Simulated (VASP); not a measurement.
## TaN: single point with LDA

The system is TaN.

```
Ta N
1.0
     2.87185    0.00000    0.00000
    -1.43592    2.48709    0.00000
     0.00000    0.00000    5.82087
Ta N
2 2
Direct
  0.00000 0.00000 0.00000
  0.00000 0.00000 0.50000
  0.33333 0.66667 0.25000
  0.66667 0.33333 0.75000
```

```
Program                : VASP 6.6.1
Task                   : single point
Functional             : LDA
Potentials or basis    : VASP PAW LDA potentials, release 64 (Ta_pv, N)
Cutoff                 : 520 eV
k mesh                 : 18 × 18 × 8
Occupations            : gaussian, width 0.1 eV
Spin                   : no spin polarisation
Dipole correction      : no
Further INCAR settings : ALGO = Normal; EDIFF = 1e-06; NBANDS = 24
```

```json
{
  "Pressure": "2.0 GPa",
  "Band gap on the k mesh": "zero (bands 16 and 17 overlap by 1.05 eV)"
}
```

Stress tensor (GPa, compression positive):
```
1.98 0.00 0.00
0.00 1.98 0.00
0.00 0.00 2.12
```

Levels at points of the mesh, in eV from the Fermi level:
```tsv
k point	band 12	band 13	band 14	band 15	band 16	band 17	band 18	band 19	band 20	band 21
(0.00, 0.00, 0.00)	-4.50	-3.51	-1.99	-1.99	-0.28	-0.28	0.56	0.56	2.50	3.82
(0.50, 0.00, 0.00)	-5.44	-4.07	-3.94	-2.80	-2.26	2.97	4.37	5.15	5.62	5.80
(0.00, 0.00, 0.50)	-4.00	-4.00	-4.00	-0.70	-0.70	1.04	1.04	1.04	1.04	4.53
(0.50, 0.00, 0.50)	-6.01	-4.48	-4.48	-2.29	-2.29	4.18	4.18	5.07	5.07	5.99
```

Run time: 4.5 min on 1 thread of AMD EPYC 7R43 64-Core Processor (Zen 3) (shared host), peak memory 0.23 GiB.

Caveat: spin-orbit coupling is left out, which moves the levels of the heavy elements.
